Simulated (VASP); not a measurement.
# Al4Ga3 (Pm-3m) in VASP: single point with PBE

Aim: the single point of Al4Ga3 with PBE.

Program: VASP 6.6.1. These are calculated values, not measurements. Logs are shortened: lines on timing, memory, paths and dates and some standing lists are left out, and cuts for length are marked.

### 1 The cell of the first run

The structure is cubic, space group Pm-3m (No. 221). Conventional cell: a = 5.347 Å, b = 5.347 Å, c = 5.347 Å, α = 90.00°, β = 90.00°, γ = 90.00°. Within 3.5 Å of Al (site symmetry 4/mmm) lie 2 Al at 2.67 Å and 4 Ga at 2.67 Å. Within 3.5 Å of Al (site symmetry m-3m) lie 6 Al at 2.67 Å. Ga (site symmetry 4/mmm) has 4 Al at 2.67 Å within 3.5 Å.

The cell was generated, and may not be a known phase.

### 2 Single point, PBE

File INCAR:

```
PREC = Accurate
ENCUT = 500
EDIFF = 1E-6
ISMEAR = 0
SIGMA = 0.2
LREAL = F
LASPH = T
NELM = 120
ALGO = Normal
ISIF = 2
LWAVE = F
LCHARG = F
GGA = PE
NBANDS = 34
GGA_COMPAT = F
```

File KPOINTS:

```
regular mesh
0
Gamma
  3 3 3
```

File POSCAR:

```
Al4Ga3
1.0
    5.3468370330      0.0000000000      0.0000000000
    0.0000000000      5.3468370330      0.0000000000
    0.0000000000      0.0000000000      5.3468370330
Al Ga
4 3
Direct
    0.5000000000      0.0000000000      0.0000000000
    0.0000000000      0.5000000000      0.0000000000
    0.0000000000      0.0000000000      0.5000000000
    0.0000000000      0.0000000000      0.0000000000
    0.0000000000      0.5000000000      0.5000000000
    0.5000000000      0.0000000000      0.5000000000
    0.5000000000      0.5000000000      0.0000000000
```

Potentials or basis: VASP PAW PBE potentials, release 64 (Al, Ga_d).

Command:

```
$ cat potpaw_PBE.64/Al/POTCAR potpaw_PBE.64/Ga_d/POTCAR > POTCAR
$ mpirun -np 1 vasp_std > vasp.out
```

OUTCAR:

```text
PREC = Accurate
   ENCUT = 500
   EDIFF = 1E-6
   ISMEAR = 0
   LREAL = F
   LASPH = T
   NELM = 120
   ISIF = 2
   GGA = PE

 ion  position               nearest neighbor table
   1  0.500  0.000  0.000-   4 2.67   6 2.67   7 2.67   6 2.67   7 2.67   4 2.67
   2  0.000  0.500  0.000-   4 2.67   5 2.67   7 2.67   5 2.67   4 2.67   7 2.67
   3  0.000  0.000  0.500-   4 2.67   5 2.67   6 2.67   4 2.67   5 2.67   6 2.67
   4  0.000  0.000  0.000-   1 2.67   2 2.67   3 2.67   3 2.67   2 2.67   1 2.67
   5  0.000  0.500  0.500-   2 2.67   3 2.67   2 2.67   3 2.67
   6  0.500  0.000  0.500-   1 2.67   3 2.67   1 2.67   3 2.67
   7  0.500  0.500  0.000-   1 2.67   2 2.67   1 2.67   2 2.67

  LATTYP: Found a simple cubic cell.
 ALAT       =     5.3468370330

  Lattice vectors:

 A1 = (   5.3468370330,   0.0000000000,   0.0000000000)
 A2 = (   0.0000000000,   5.3468370330,   0.0000000000)
 A3 = (   0.0000000000,   0.0000000000,   5.3468370330)

Analysis of symmetry for initial positions (statically):
=====================================================================
 Subroutine PRICEL returns:
 Original cell was already a primitive cell.

 Routine SETGRP: Setting up the symmetry group for a
 simple cubic supercell.

 Subroutine GETGRP returns: Found 48 space group operations
 (whereof 48 operations were pure point group operations)
 out of a pool of 48 trial point group operations.

The static configuration has the point symmetry O_h .

Analysis of symmetry for dynamics (positions and initial velocities):
=====================================================================
 Subroutine PRICEL returns:
 Original cell was already a primitive cell.

 Routine SETGRP: Setting up the symmetry group for a
 simple cubic supercell.

 Subroutine GETGRP returns: Found 48 space group operations
 (whereof 48 operations were pure point group operations)
 out of a pool of 48 trial point group operations.

The dynamic configuration has the point symmetry O_h .

 Subroutine INISYM returns: Found 48 space group operations
 (whereof 48 operations are pure point group operations),
 and found     1 'primitive' translations

----------------------------------------------------------------------------------------

                                     Primitive cell

  volume of cell :     152.8589

  direct lattice vectors                    reciprocal lattice vectors
     5.346837033  0.000000000  0.000000000     0.187026460  0.000000000  0.000000000
     0.000000000  5.346837033  0.000000000     0.000000000  0.187026460  0.000000000
     0.000000000  0.000000000  5.346837033     0.000000000  0.000000000  0.187026460

  length of vectors
     5.346837033  5.346837033  5.346837033     0.187026460  0.187026460  0.187026460

  position of ions in fractional coordinates (direct lattice)
     0.500000000  0.000000000  0.000000000
     0.000000000  0.500000000  0.000000000
     0.000000000  0.000000000  0.500000000
     0.000000000  0.000000000  0.000000000
     0.000000000  0.500000000  0.500000000
     0.500000000  0.000000000  0.500000000
     0.500000000  0.500000000  0.000000000

  ion indices of the primitive-cell ions
   primitive index   ion index
                 1           1
                 2           2
                 3           3
                 4           4
                 5           5
                 6           6
                 7           7

----------------------------------------------------------------------------------------

 KPOINTS: regular mesh

Automatic generation of k-mesh.
 Grid dimensions read from file:
 generate k-points for:    3    3    3

 Generating k-lattice:

  Cartesian coordinates                     Fractional coordinates (reciprocal lattice)
     0.062342153  0.000000000  0.000000000     0.333333333  0.000000000  0.000000000
     0.000000000  0.062342153  0.000000000     0.000000000  0.333333333  0.000000000
     0.000000000  0.000000000  0.062342153     0.000000000  0.000000000  0.333333333

  Length of vectors
     0.062342153  0.062342153  0.062342153

  Shift w.r.t. Gamma in fractional coordinates (k-lattice)
     0.000000000  0.000000000  0.000000000

 Subroutine IBZKPT returns following result:
 ===========================================

 Found      4 irreducible k-points:

 Following reciprocal coordinates:
            Coordinates               Weight
  0.000000  0.000000  0.000000      1.000000
  0.333333  0.000000  0.000000      6.000000
  0.333333  0.333333  0.000000     12.000000
  0.333333  0.333333  0.333333      8.000000
   k-points           NKPTS =      4   k-points in BZ     NKDIM =      4   number of bands    NBANDS=     34
   number of dos      NEDOS =    301   number of ions     NIONS =      7
   total plane-waves  NPLWV =  64000
   dimension x,y,z NGX =    40 NGY =   40 NGZ =   40
   dimension x,y,z NGXF=    80 NGYF=   80 NGZF=   80
   ions per type =               4   3
   NGX,Y,Z   is equivalent  to a cutoff of  12.44, 12.44, 12.44 a.u.
   NGXF,Y,Z  is equivalent  to a cutoff of  24.87, 24.87, 24.87 a.u.
 SYSTEM =  unknown system
   PREC   = accura    normal or accurate (medium, high low for compatibility)
   ISTART =      0    job   : 0-new  1-cont  2-samecut
   ICHARG =      2    charge: 1-file 2-atom 10-const
   ISPIN  =      1    spin polarized calculation?
   LNONCOLLINEAR =      F non collinear calculations
   LSORBIT =      F    spin-orbit coupling
   LASPH  =      T    aspherical Exc in radial PAW
   ENCUT  =  500.0 eV  36.75 Ry    6.06 a.u.   9.75  9.75  9.75*2*pi/ulx,y,z
   NELM   =    120;   NELMIN=  2; NELMDL= -5     # of ELM steps
   EDIFF  = 0.1E-05   stopping-criterion for ELM
   LREAL  =      F    real-space projection
   EDIFFG = 0.1E-04   stopping-criterion for IOM
   NSW    =      0    number of steps for IOM
   IBRION =     -1    ionic relax: 0-MD 1-quasi-New 2-CG
   NFREE  =      0    steps in history (QN), initial steepest desc. (CG)
   ISIF   =      2    stress and relaxation
   ISYM   =      2    0-nonsym 1-usesym 2-fastsym
   POTIM  = 0.5000    time-step for ionic-motion
   TEBEG  =    0.0;   TEEND  =   0.0 temperature during run
   PSTRESS=    0.0 pullay stress
   NELECT =      51.0000    total number of electrons
   NUPDOWN=      -1.0000    fix difference up-down
   EMIN   =  10.00;   EMAX   =-10.00  energy-range for DOS
   EFERMI =   0.00;   METHOD = LEGACY
   ISMEAR =     0;   SIGMA  =   0.20  broadening in eV -4-tet -1-fermi 0-gaus
   EFERMI_NEDOS =   21; number of points for ismear=-14 and -15
   IALGO  =     38    algorithm
   IMIX   =      4    mixing-type and parameters
     AMIX     =   0.40;   BMIX     =  1.00
     AMIX_MAG =   1.60;   BMIX_MAG =  1.00
  volume/ion in A,a.u.               =      21.84       147.36
  Fermi-wavevector in a.u.,A,eV,Ry     =   1.135450  2.145689 17.541260  1.289246
  Thomas-Fermi vector in A             =   2.272155
   LORBIT       =      0    0 simple, 1 ext, 2 COOP (PROOUT), +10 PAW based schemes
   GGA     = PE    functional components
   LHFCALC =     F    Hartree Fock is set to
   AEXX    =    0.0000 exact exchange contribution
   IVDW    =     0    specifies the selected vdW correction
   LEPSILON=     F    determine dielectric tensor
   LRPA    =     F    only Hartree local field effects (RPA)
 non-spin polarized calculation
 Gauss-broadening in eV      SIGMA  =   0.20
  energy-cutoff  :      500.00
  volume of cell :      152.86
 maximum number of plane-waves:      3890
 NGX is ok and might be reduce to    40

 number of electron      50.9999997 magnetization

 Free energy of the ion-electron system (eV)
  ---------------------------------------------------
  ext. energy  EPLUGINS =         0.00000000
  ---------------------------------------------------
  free energy    TOTEN  =       -21.32948319 eV

  energy without entropy =      -21.21883998  energy(sigma->0) =      -21.27416158

 E-fermi :   4.7575     XC(G=0):  -9.5036

 val. band max:        4.4719079034   @ k =   0.3333   0.3333   0.0000
 cond. band min:       4.7664627241   @ k =   0.3333   0.3333   0.0000
 fundamental gap:      0.2945548207
 Fermi energy:         4.7574663000

 k-point     1 :       0.0000    0.0000    0.0000
  band No.  band energies     occupation
      1     -10.2527      2.00000
      2     -10.2301      2.00000
      3     -10.2301      2.00000
      4     -10.2161      2.00000
      5     -10.2161      2.00000
      6     -10.2161      2.00000
[... 26 lines left out ...]
     33       7.8743      0.00000
     34       8.1629      0.00000

 k-point     2 :       0.3333    0.0000    0.0000
  band No.  band energies     occupation
      1     -10.2444      2.00000
      2     -10.2282      2.00000
      3     -10.2186      2.00000
      4     -10.2154      2.00000
      5     -10.2134      2.00000
      6     -10.2074      2.00000
[... 26 lines left out ...]
     33       7.9458      0.00000
     34       8.2449      0.00000

 k-point     3 :       0.3333    0.3333    0.0000
  band No.  band energies     occupation
      1     -10.2362      2.00000
      2     -10.2254      2.00000
      3     -10.2191      2.00000
      4     -10.2130      2.00000
      5     -10.2105      2.00000
      6     -10.2051      2.00000
[... 26 lines left out ...]
     33       8.7996      0.00000
     34      10.2849      0.00000

 k-point     4 :       0.3333    0.3333    0.3333
  band No.  band energies     occupation
      1     -10.2308      2.00000
      2     -10.2222      2.00000
      3     -10.2222      2.00000
      4     -10.2138      2.00000
      5     -10.2138      2.00000
      6     -10.2017      2.00000
[... 26 lines left out ...]
     33       8.5477      0.00000
     34       9.2835      0.00000

------------------------ aborting loop because EDIFF is reached ----------------------------------------

  FORCE on cell =-STRESS in cart. coord.  units (eV):
  Direction    XX          YY          ZZ          XY          YZ          ZX
  --------------------------------------------------------------------------------------
  -------------------------------------------------------------------------------------
  Total        0.3101571      0.3101571      0.3101571      0.0000000     -0.0000000     -0.0000000
  in kB        3.2508835      3.2508835      3.2508835      0.0000000     -0.0000000     -0.0000000
  external PRESSURE =       3.2508835 kB  Pullay stress =       0.0000000 kB

 VOLUME and BASIS-vectors are now :
 -----------------------------------------------------------------------------
  energy-cutoff  :      500.00
  volume of cell :      152.86
      direct lattice vectors                 reciprocal lattice vectors
     5.346837033  0.000000000  0.000000000     0.187026460  0.000000000  0.000000000
     0.000000000  5.346837033  0.000000000     0.000000000  0.187026460  0.000000000
     0.000000000  0.000000000  5.346837033     0.000000000  0.000000000  0.187026460

 POSITION                                       TOTAL-FORCE (eV/Angst)
 -----------------------------------------------------------------------------------
      2.67342      0.00000      0.00000         0.000000      0.000000      0.000000
      0.00000      2.67342      0.00000         0.000000      0.000000      0.000000
      0.00000      0.00000      2.67342         0.000000      0.000000      0.000000
      0.00000      0.00000      0.00000         0.000000      0.000000      0.000000
      0.00000      2.67342      2.67342         0.000000      0.000000      0.000000
      2.67342      0.00000      2.67342         0.000000      0.000000      0.000000
      2.67342      2.67342      0.00000         0.000000      0.000000      0.000000
 -----------------------------------------------------------------------------------
    total drift:                               -0.000000     -0.000000     -0.000000

  FREE ENERGIE OF THE ION-ELECTRON SYSTEM (eV)
  ---------------------------------------------------
  free  energy   TOTEN  =       -21.3294831927 eV

  energy  without entropy=      -21.2188399763  energy(sigma->0) =      -21.27416158
```

Run time: 25 s. Hardware: 1 thread of Intel Xeon (Emerald Rapids), shared host; peak memory 0.24 GiB.

Results:

| Property | Result |
| --- | --- |
| Free energy | -21.3295 eV |
| Pressure | 0.3 GPa |
| Band gap on the k mesh | zero (an odd number of electrons rules out a gap without spin polarisation) |

Caveat: the k points lie up to 0.39 Å⁻¹ apart, too coarse for converged energies and pressures of a metal.

The gap in the log of VASP goes by the Fermi energy; the results here count the filled bands.